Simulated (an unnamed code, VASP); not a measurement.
Two plane-wave programs on Na3TeH

```
CELL_PARAMETERS angstrom
4.76003 0.00000 0.00000
0.00000 4.76003 0.00000
0.00000 0.00000 4.76003
ATOMIC_POSITIONS crystal
Na 0.50000 0.00000 0.00000
Na 0.00000 0.50000 0.00000
Na 0.00000 0.00000 0.50000
Te 0.50000 0.50000 0.50000
H 0.00000 0.00000 0.00000
```

Alike in both runs: functional PBE; k mesh 6 × 6 × 6; occupations gaussian, width 0.02 eV; no spin polarisation.

The unnamed code relaxed the structure, and its values are those at the end. VASP's run is a single point on that final structure, the one shown.

|  | VASP | unnamed code |
| --- | --- | --- |
| version | VASP 6.6.1 | unnamed code |
| potentials or method | VASP PAW PBE potentials, release 64 (Na_pv, Te, H) | scalar-relativistic, plane waves, PAW |
| plane-wave cutoff (eV) | 520 | 420 |
| valence electrons in the cell | 28 | 44 |

|  | VASP | unnamed code | unnamed code less VASP |
| --- | --- | --- | --- |
| gap on the k mesh at the Fermi level (eV) | 2.63 | 2.63 | +0.001 |
| least direct gap on the mesh (eV) | 2.81 | 2.81 | +0.002 |
| pressure (GPa) | 0.0 | 0.0 | -0.01 |

VASP's potentials hold 28 valence electrons a cell and the unnamed code's 44, so a difference there can come from the potentials and not from the codes.

Neither program's run includes spin-orbit coupling.

How long it took:

|  | unnamed code | VASP |
| --- | --- | --- |
| wall time | 6.5 s | not given |
| run on | 1 thread | 1 core |
| processor | Intel Xeon Platinum 8259CL (Skylake/Cascade Lake) | Intel Xeon 8259CL |
| launch command | `dft run input.yaml --threads 1 --pin off --max-ram 2048MiB --backend cpu --events-out ev --progress --plain --runs-dir out` | `mpirun -np 1 vasp_std > vasp.out` |

Each time is that of a single run on a shared host, so it is rough. The unnamed code's time covers its whole relaxation, of 2 steps. The unnamed code was a development build.
